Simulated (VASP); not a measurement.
# NbCd3 (Pm-3m) in VASP: single point with PBE

Aim: the single point of NbCd3 with PBE.

All numbers are computed with VASP 6.6.1; they aren't measurements. Logs are shortened: lines on timing, memory, paths and dates and some standing lists are left out, and cuts for length are marked.

## (1) The cell of the first run

It takes space group Pm-3m (No. 221, cubic). Conventional cell: a = 4.215 Å, b = 4.215 Å, c = 4.215 Å, α = 90.00°, β = 90.00°, γ = 90.00°. Within 3.9 Å of Nb (site symmetry m-3m) lie 12 Cd at 2.98 Å. Within 3.9 Å of Cd (site symmetry 4/mmm) lie 4 Nb at 2.98 Å and 8 Cd at 2.98 Å.

## (2) Single point, PBE

Contents of INCAR:

```
SYSTEM = NbCd3
PREC = Accurate
ENCUT = 500
EDIFF = 1E-6
ISMEAR = 0
SIGMA = 0.05
LREAL = .False.
LASPH = .True.
NELM = 120
ALGO = Normal
ISIF = 2
LWAVE = .False.
LCHARG = .False.
GGA = PE
NBANDS = 32
GGA_COMPAT = .False.
```

Contents of KPOINTS:

```
regular mesh
0
Gamma
  10 10 10
  0 0 0
```

Contents of POSCAR:

```
NbCd3
1.0
    4.2150000000      0.0000000000      0.0000000000
    0.0000000000      4.2150000000      0.0000000000
    0.0000000000      0.0000000000      4.2150000000
Nb Cd
1 3
Direct
    0.0000000000      0.0000000000      0.0000000000
    0.0000000000      0.5000000000      0.5000000000
    0.5000000000      0.0000000000      0.5000000000
    0.5000000000      0.5000000000      0.0000000000
```

Potentials or basis: VASP PAW PBE potentials, release 64 (Nb_sv, Cd).

On the command line:

```bash
$ cat potpaw_PBE.64/Nb_sv/POTCAR potpaw_PBE.64/Cd/POTCAR > POTCAR
$ mpirun -np 1 vasp_std > vasp.out
```

OUTCAR:

```text
SYSTEM = NbCd3
   PREC = Accurate
   ENCUT = 500
   EDIFF = 1E-6
   ISMEAR = 0
   LREAL = .False.
   LASPH = .True.
   NELM = 120
   ISIF = 2
   GGA = PE

 ion  position               nearest neighbor table
   1  0.000  0.000  0.000-   2 2.98   3 2.98   4 2.98   2 2.98   3 2.98   2 2.98   4 2.98   2 2.98
                             3 2.98   4 2.98   3 2.98   4 2.98
   2  0.000  0.500  0.500-   1 2.98   3 2.98   4 2.98   1 2.98   4 2.98   1 2.98   3 2.98   1 2.98
                             3 2.98   4 2.98   4 2.98   3 2.98
   3  0.500  0.000  0.500-   1 2.98   2 2.98   4 2.98   1 2.98   4 2.98   2 2.98   4 2.98   4 2.98
                             1 2.98   2 2.98   1 2.98   2 2.98
   4  0.500  0.500  0.000-   1 2.98   2 2.98   3 2.98   2 2.98   3 2.98   1 2.98   3 2.98   3 2.98
                             1 2.98   2 2.98   2 2.98   1 2.98

  LATTYP: Found a simple cubic cell.
 ALAT       =     4.2150000000

  Lattice vectors:

 A1 = (   4.2150000000,   0.0000000000,   0.0000000000)
 A2 = (   0.0000000000,   4.2150000000,   0.0000000000)
 A3 = (   0.0000000000,   0.0000000000,   4.2150000000)

Analysis of symmetry for initial positions (statically):
=====================================================================
 Subroutine PRICEL returns:
 Original cell was already a primitive cell.

 Routine SETGRP: Setting up the symmetry group for a
 simple cubic supercell.

 Subroutine GETGRP returns: Found 48 space group operations
 (whereof 48 operations were pure point group operations)
 out of a pool of 48 trial point group operations.

The static configuration has the point symmetry O_h .

Analysis of symmetry for dynamics (positions and initial velocities):
=====================================================================
 Subroutine PRICEL returns:
 Original cell was already a primitive cell.

 Routine SETGRP: Setting up the symmetry group for a
 simple cubic supercell.

 Subroutine GETGRP returns: Found 48 space group operations
 (whereof 48 operations were pure point group operations)
 out of a pool of 48 trial point group operations.

The dynamic configuration has the point symmetry O_h .

 Subroutine INISYM returns: Found 48 space group operations
 (whereof 48 operations are pure point group operations),
 and found     1 'primitive' translations

----------------------------------------------------------------------------------------

                                     Primitive cell

  volume of cell :      74.8846

  direct lattice vectors                    reciprocal lattice vectors
     4.215000000  0.000000000  0.000000000     0.237247924  0.000000000  0.000000000
     0.000000000  4.215000000  0.000000000     0.000000000  0.237247924  0.000000000
     0.000000000  0.000000000  4.215000000     0.000000000  0.000000000  0.237247924

  length of vectors
     4.215000000  4.215000000  4.215000000     0.237247924  0.237247924  0.237247924

  position of ions in fractional coordinates (direct lattice)
     0.000000000  0.000000000  0.000000000
     0.000000000  0.500000000  0.500000000
     0.500000000  0.000000000  0.500000000
     0.500000000  0.500000000  0.000000000

  ion indices of the primitive-cell ions
   primitive index   ion index
                 1           1
                 2           2
                 3           3
                 4           4

----------------------------------------------------------------------------------------

 KPOINTS: regular mesh

Automatic generation of k-mesh.
 Grid dimensions read from file:
 generate k-points for:   10   10   10

 Generating k-lattice:

  Cartesian coordinates                     Fractional coordinates (reciprocal lattice)
     0.023724792  0.000000000  0.000000000     0.100000000  0.000000000  0.000000000
     0.000000000  0.023724792  0.000000000     0.000000000  0.100000000  0.000000000
     0.000000000  0.000000000  0.023724792     0.000000000  0.000000000  0.100000000

  Length of vectors
     0.023724792  0.023724792  0.023724792

  Shift w.r.t. Gamma in fractional coordinates (k-lattice)
     0.000000000  0.000000000  0.000000000

 Subroutine IBZKPT returns following result:
 ===========================================

 Found     56 irreducible k-points:

 Following reciprocal coordinates:
            Coordinates               Weight
  0.000000  0.000000  0.000000      1.000000
  0.100000  0.000000  0.000000      6.000000
  0.200000  0.000000  0.000000      6.000000
  0.300000  0.000000  0.000000      6.000000
  0.400000  0.000000  0.000000      6.000000
  0.500000  0.000000  0.000000      3.000000
[... 16 lines left out ...]
  0.200000  0.100000  0.100000     24.000000
  0.300000  0.100000  0.100000     24.000000
 [... further k-points ...]
   k-points           NKPTS =     56   k-points in BZ     NKDIM =     56   number of bands    NBANDS=     32
   number of dos      NEDOS =    301   number of ions     NIONS =      4
   total plane-waves  NPLWV =  32768
   dimension x,y,z NGX =    32 NGY =   32 NGZ =   32
   dimension x,y,z NGXF=    64 NGYF=   64 NGZF=   64
   ions per type =               1   3
   NGX,Y,Z   is equivalent  to a cutoff of  12.62, 12.62, 12.62 a.u.
   NGXF,Y,Z  is equivalent  to a cutoff of  25.24, 25.24, 25.24 a.u.
 SYSTEM =  NbCd3
   PREC   = accura    normal or accurate (medium, high low for compatibility)
   ISTART =      0    job   : 0-new  1-cont  2-samecut
   ICHARG =      2    charge: 1-file 2-atom 10-const
   ISPIN  =      1    spin polarized calculation?
   LNONCOLLINEAR =      F non collinear calculations
   LSORBIT =      F    spin-orbit coupling
   LASPH  =      T    aspherical Exc in radial PAW
   ENCUT  =  500.0 eV  36.75 Ry    6.06 a.u.   7.68  7.68  7.68*2*pi/ulx,y,z
   NELM   =    120;   NELMIN=  2; NELMDL= -5     # of ELM steps
   EDIFF  = 0.1E-05   stopping-criterion for ELM
   LREAL  =      F    real-space projection
   EDIFFG = 0.1E-04   stopping-criterion for IOM
   NSW    =      0    number of steps for IOM
   IBRION =     -1    ionic relax: 0-MD 1-quasi-New 2-CG
   NFREE  =      0    steps in history (QN), initial steepest desc. (CG)
   ISIF   =      2    stress and relaxation
   ISYM   =      2    0-nonsym 1-usesym 2-fastsym
   POTIM  = 0.5000    time-step for ionic-motion
   TEBEG  =    0.0;   TEEND  =   0.0 temperature during run
   PSTRESS=    0.0 pullay stress
   NELECT =      49.0000    total number of electrons
   NUPDOWN=      -1.0000    fix difference up-down
   EMIN   =  10.00;   EMAX   =-10.00  energy-range for DOS
   EFERMI =   0.00;   METHOD = LEGACY
   ISMEAR =     0;   SIGMA  =   0.05  broadening in eV -4-tet -1-fermi 0-gaus
   EFERMI_NEDOS =   21; number of points for ismear=-14 and -15
   IALGO  =     38    algorithm
   IMIX   =      4    mixing-type and parameters
     AMIX     =   0.40;   BMIX     =  1.00
     AMIX_MAG =   1.60;   BMIX_MAG =  1.00
  volume/ion in A,a.u.               =      18.72       126.34
  Fermi-wavevector in a.u.,A,eV,Ry     =   1.421268  2.685807 27.483802  2.020002
  Thomas-Fermi vector in A             =   2.542096
   LORBIT       =      0    0 simple, 1 ext, 2 COOP (PROOUT), +10 PAW based schemes
   GGA     = PE    functional components
   LHFCALC =     F    Hartree Fock is set to
   AEXX    =    0.0000 exact exchange contribution
   IVDW    =     0    specifies the selected vdW correction
   LEPSILON=     F    determine dielectric tensor
   LRPA    =     F    only Hartree local field effects (RPA)
 non-spin polarized calculation
 Gauss-broadening in eV      SIGMA  =   0.05
  energy-cutoff  :      500.00
  volume of cell :       74.88
 maximum number of plane-waves:      1935
 NGX is ok and might be reduce to    32

 number of electron      49.0000040 magnetization

 Free energy of the ion-electron system (eV)
  ---------------------------------------------------
  ext. energy  EPLUGINS =         0.00000000
  ---------------------------------------------------
  free energy    TOTEN  =       -11.76084656 eV

  energy without entropy =      -11.75948581  energy(sigma->0) =      -11.76016619

 E-fermi :   5.2262     XC(G=0): -11.9538

 val. band max:        5.2126902071   @ k =   0.1000   0.1000   0.0000
 cond. band min:       5.2735695318   @ k =   0.3000   0.3000   0.1000
 fundamental gap:      0.0608793247
 Fermi energy:         5.2262114357

 k-point     1 :       0.0000    0.0000    0.0000
  band No.  band energies     occupation
      1     -49.6064      2.00000
      2     -25.6744      2.00000
      3     -25.6744      2.00000
      4     -25.6744      2.00000
      5      -4.4708      2.00000
      6      -4.2348      2.00000
[... 24 lines left out ...]
     31      11.2426      0.00000
     32      12.9260      0.00000

 k-point     2 :       0.1000    0.0000    0.0000
  band No.  band energies     occupation
      1     -49.6063      2.00000
      2     -25.6767      2.00000
      3     -25.6745      2.00000
      4     -25.6745      2.00000
      5      -4.4338      2.00000
      6      -4.2207      2.00000
[... 24 lines left out ...]
     31      11.6783      0.00000
     32      12.9967      0.00000

 k-point     3 :       0.2000    0.0000    0.0000
  band No.  band energies     occupation
      1     -49.6061      2.00000
      2     -25.6825      2.00000
      3     -25.6748      2.00000
      4     -25.6748      2.00000
      5      -4.3304      2.00000
      6      -4.1814      2.00000
[... 24 lines left out ...]
     31      12.9002      0.00000
     32      12.9002      0.00000

 k-point     4 :       0.3000    0.0000    0.0000
  band No.  band energies     occupation
      1     -49.6058      2.00000
      2     -25.6897      2.00000
      3     -25.6751      2.00000
      4     -25.6751      2.00000
      5      -4.1833      2.00000
      6      -4.1273      2.00000
[... 24 lines left out ...]
     31      12.2329      0.00000
     32      12.2329      0.00000

 k-point     5 :       0.4000    0.0000    0.0000
  band No.  band energies     occupation
      1     -49.6057      2.00000
      2     -25.6955      2.00000
      3     -25.6754      2.00000
      4     -25.6754      2.00000
      5      -4.0774      2.00000
      6      -4.0370      2.00000
[... 584 lines left out ...]
     31      11.7937      0.00000
     32      12.4339      0.00000

 k-point    22 :       0.1000    0.1000    0.1000
  band No.  band energies     occupation
      1     -49.6061      2.00000
      2     -25.6776      2.00000
      3     -25.6763      2.00000
      4     -25.6763      2.00000
      5      -4.3684      2.00000
      6      -4.1714      2.00000
[... 24 lines left out ...]
     31      11.7081      0.00000
     32      13.2223      0.00000

 k-point    23 :       0.2000    0.1000    0.1000
  band No.  band energies     occupation
      1     -49.6059      2.00000
      2     -25.6825      2.00000
      3     -25.6772      2.00000
      4     -25.6765      2.00000
      5      -4.2810      2.00000
      6      -4.1242      2.00000
[... 24 lines left out ...]
     31      12.0815      0.00000
     32      12.9551      0.00000

 k-point    24 :       0.3000    0.1000    0.1000
  band No.  band energies     occupation
      1     -49.6057      2.00000
      2     -25.6893      2.00000
      3     -25.6774      2.00000
      4     -25.6767      2.00000
      5      -4.1558      2.00000
      6      -4.0637      2.00000
[... 24 lines left out ...]
     31      11.9232      0.00000
     32      12.3809      0.00000

 [... further k-points ...]

------------------------ aborting loop because EDIFF is reached ----------------------------------------

  FORCE on cell =-STRESS in cart. coord.  units (eV):
  Direction    XX          YY          ZZ          XY          YZ          ZX
  --------------------------------------------------------------------------------------
  -------------------------------------------------------------------------------------
  Total        3.6055061      3.6055061      3.6055061      0.0000000      0.0000000      0.0000000
  in kB       77.1407891     77.1407891     77.1407891      0.0000000      0.0000000      0.0000000
  external PRESSURE =      77.1407891 kB  Pullay stress =       0.0000000 kB

 VOLUME and BASIS-vectors are now :
 -----------------------------------------------------------------------------
  energy-cutoff  :      500.00
  volume of cell :       74.88
      direct lattice vectors                 reciprocal lattice vectors
     4.215000000  0.000000000  0.000000000     0.237247924  0.000000000  0.000000000
     0.000000000  4.215000000  0.000000000     0.000000000  0.237247924  0.000000000
     0.000000000  0.000000000  4.215000000     0.000000000  0.000000000  0.237247924

 POSITION                                       TOTAL-FORCE (eV/Angst)
 -----------------------------------------------------------------------------------
      0.00000      0.00000      0.00000         0.000000      0.000000      0.000000
      0.00000      2.10750      2.10750         0.000000      0.000000      0.000000
      2.10750      0.00000      2.10750         0.000000      0.000000      0.000000
      2.10750      2.10750      0.00000         0.000000      0.000000      0.000000
 -----------------------------------------------------------------------------------
    total drift:                                0.000000     -0.000000     -0.000000

  FREE ENERGIE OF THE ION-ELECTRON SYSTEM (eV)
  ---------------------------------------------------
  free  energy   TOTEN  =       -11.7608465592 eV

  energy  without entropy=      -11.7594858137  energy(sigma->0) =      -11.76016619
```

It took 54 s on 1 thread of Intel Xeon (Emerald Rapids), shared host; peak memory 0.24 GiB.

Results:

- Free energy: -11.7608 eV
- Pressure: 7.7 GPa
- Band gap on the k mesh: zero (an odd number of electrons rules out a gap without spin polarisation)

Caveat: the cell stands under pressure.

The gap in the log of VASP goes by the Fermi energy; the results here count the filled bands.